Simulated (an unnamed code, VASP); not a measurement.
**One calculation of C12N, two programs**

INCAR

```
SYSTEM = C12N
PREC = Accurate
ENCUT = 520
EDIFF = 1E-6
ISMEAR = 0
SIGMA = 0.05
LREAL = Auto
LASPH = .TRUE.
NELM = 100
ALGO = Normal
ISIF = 2
LWAVE = .FALSE.
LCHARG = .FALSE.
LDIPOL = .TRUE.
IDIPOL = 3
DIPOL = 0.5 0.5 0.293
GGA = PE
IVDW = 12
NBANDS = 72
```

Contents of KPOINTS:

```
regular mesh
0
G
  6 4 1
  0 0 0
```

The input POSCAR:

```
C12N
1.0
    4.9311586502      0.0000000000      0.0000000000
   -2.4655793251      6.7895556517      0.0000000000
    0.0000000000      0.0000000000     23.7359273492
C N
24 2
Direct
    0.2500000000      0.0000000000      0.1685209068
    0.2500000000      0.5000000000      0.1685209068
    0.7500000000      0.0000000000      0.1685209068
    0.7500000000      0.5000000000      0.1685209068
    0.0000000000      0.0000000000      0.1984798698
    0.0000000000      0.5000000000      0.1984798698
    0.5000000000      0.0000000000      0.1984798698
    0.5000000000      0.5000000000      0.1984798698
    0.0000000000      0.0000000000      0.2584325666
    0.0000000000      0.5000000000      0.2584325666
    0.5000000000      0.0000000000      0.2584325666
    0.5000000000      0.5000000000      0.2584325666
    0.2500000000      0.0000000000      0.2876706604
    0.2500000000      0.5000000000      0.2876706604
    0.7500000000      0.0000000000      0.2876706604
    0.7500000000      0.5000000000      0.2876706604
    0.2500000000      0.0000000000      0.3504208151
    0.2500000000      0.5000000000      0.3504208151
    0.7500000000      0.0000000000      0.3504208151
    0.7500000000      0.5000000000      0.3504208151
    0.0000000000      0.0000000000      0.3764726449
    0.0000000000      0.5000000000      0.3764726449
    0.5000000000      0.0000000000      0.3764726449
    0.5000000000      0.5000000000      0.3764726449
    0.0000000000      0.1250000000      0.5070763477
    0.0000000000      0.1250000000      0.5534195970
```

Input for the unnamed code:

```yaml
crystal:
  lattice:
    - [4.9311586502, 0.0, 0.0]
    - [-2.4655793251, 6.7895556517, 0.0]
    - [0.0, 0.0, 23.7359273492]
  atoms:
    - { symbol: C, position: [0.25, 0.0, 0.1685209068] }
    - { symbol: C, position: [0.25, 0.5, 0.1685209068] }
    - { symbol: C, position: [0.75, 0.0, 0.1685209068] }
    - { symbol: C, position: [0.75, 0.5, 0.1685209068] }
    - { symbol: C, position: [0.0, 0.0, 0.1984798698] }
    - { symbol: C, position: [0.0, 0.5, 0.1984798698] }
    - { symbol: C, position: [0.5, 0.0, 0.1984798698] }
    - { symbol: C, position: [0.5, 0.5, 0.1984798698] }
    - { symbol: C, position: [0.0, 0.0, 0.2584325666] }
    - { symbol: C, position: [0.0, 0.5, 0.2584325666] }
    - { symbol: C, position: [0.5, 0.0, 0.2584325666] }
    - { symbol: C, position: [0.5, 0.5, 0.2584325666] }
    - { symbol: C, position: [0.25, 0.0, 0.2876706604] }
    - { symbol: C, position: [0.25, 0.5, 0.2876706604] }
    - { symbol: C, position: [0.75, 0.0, 0.2876706604] }
    - { symbol: C, position: [0.75, 0.5, 0.2876706604] }
    - { symbol: C, position: [0.25, 0.0, 0.3504208151] }
    - { symbol: C, position: [0.25, 0.5, 0.3504208151] }
    - { symbol: C, position: [0.75, 0.0, 0.3504208151] }
    - { symbol: C, position: [0.75, 0.5, 0.3504208151] }
    - { symbol: C, position: [0.0, 0.0, 0.3764726449] }
    - { symbol: C, position: [0.0, 0.5, 0.3764726449] }
    - { symbol: C, position: [0.5, 0.0, 0.3764726449] }
    - { symbol: C, position: [0.5, 0.5, 0.3764726449] }
    - { symbol: "N", position: [0.0, 0.125, 0.5070763477] }
    - { symbol: "N", position: [0.0, 0.125, 0.553419597] }
basis:
  ecutwfc: 420
kpoints:
  mp_grid: { grid: [6, 4, 1] }
hamiltonian:
  xc: pbe
  pseudopotentials: { kind: paw, paw: { folder: soft_1 } }
  dispersion: d3bj
scf:
  occupations: { method: gaussian, width: 0.05 }
output:
  forces: true
  eigenvalues: true
efield:
  axis: 3
  dipole_correction: true
  ramp_width: 0.04
```

Alike in both runs: task single point; functional PBE; dispersion D3(BJ); k mesh 6 × 4 × 1; occupations gaussian, width 0.05 eV; no spin polarisation.

|  | VASP | unnamed code |
| --- | --- | --- |
| version | VASP 6.6.1 | unnamed code |
| potentials or method | VASP PAW PBE potentials, release 64 (C, N) | scalar-relativistic, plane waves, PAW |
| plane-wave cutoff (eV) | 520 | 420 |
| valence electrons in the cell | 106 | 106 |

```tsv
	VASP	unnamed code	unnamed code less VASP
gap on the k mesh at the Fermi level (eV)	none	none	-
rms of the force components (eV/Å)	1.009	0.953	-0.0556
```

Atom by atom the forces differ by 0.288 eV/Å (rms over components). A gap of «none» marks a metal or a gap that the smearing closes.

Noted on VASP's run: the standard files for N, O and F lose accuracy on very short bonds.

Run times:

- unnamed code: 58 s of wall time on 2 threads of an Arm Neoverse V1, started by `dft run input.yaml --threads 2 --pin off --max-ram 6144MiB --backend cpu --events-out ev --progress --plain --runs-dir out`.

Each time is that of a single run on a shared host, so it is rough. A time includes anything else that the run computed. The unnamed code was a development build. These times show the scale of the cost.
